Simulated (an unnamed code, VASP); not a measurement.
InSb in VASP and in the unnamed code

```
CELL_PARAMETERS angstrom
0.10315 3.28428 3.28428
3.28428 0.10315 3.28428
3.28428 3.28428 0.10315
ATOMIC_POSITIONS crystal
In 0.00261 0.00261 0.00261
Sb 0.24739 0.24739 0.24739
```

Change from the starting cell: epitaxial_111 strain -3.0%.

Alike in both runs: task single point; functional HSE06; k mesh 4 × 4 × 4; occupations fermi-dirac, width 0.02 eV; no spin polarisation.

|  | VASP | unnamed code |
| --- | --- | --- |
| version | VASP 6.6.1 | unnamed code |
| potentials or method | VASP PAW PBE potentials, release 64 (In_d, Sb_d_GW) | plane waves, PAW |
| plane-wave cutoff (eV) | 400 | 420 |
| valence electrons in the cell | 28 | 28 |

```csv
,VASP,unnamed code,unnamed code less VASP
rms of the force components (eV/Å),0.016,0.016,-0.0002
```

Atom by atom the forces differ by 0.000 eV/Å (rms over components). The unnamed code's warnings: stress exchange threshold loose, stress scf threshold loose.

The k mesh is coarse, so the values compare programs but aren't converged. Neither program's run includes spin-orbit coupling.

Time and hardware:

|  | VASP | unnamed code |
| --- | --- | --- |
| wall time | not given | 25 s |
| run on | 1 core | 2 threads |
| processor | Intel Xeon 6975P-C (Granite Rapids) | AMD EPYC 7R13 (Zen 3) |
| GPUs | none | 1 NVIDIA H100 GPU |
| launch command | `mpirun -np 1 vasp_std > vasp.out` | not recorded |

Each time is that of a single run on a host shared with other jobs, which can slow it. A run may also have computed things that aren't shown. The unnamed code was a development build.
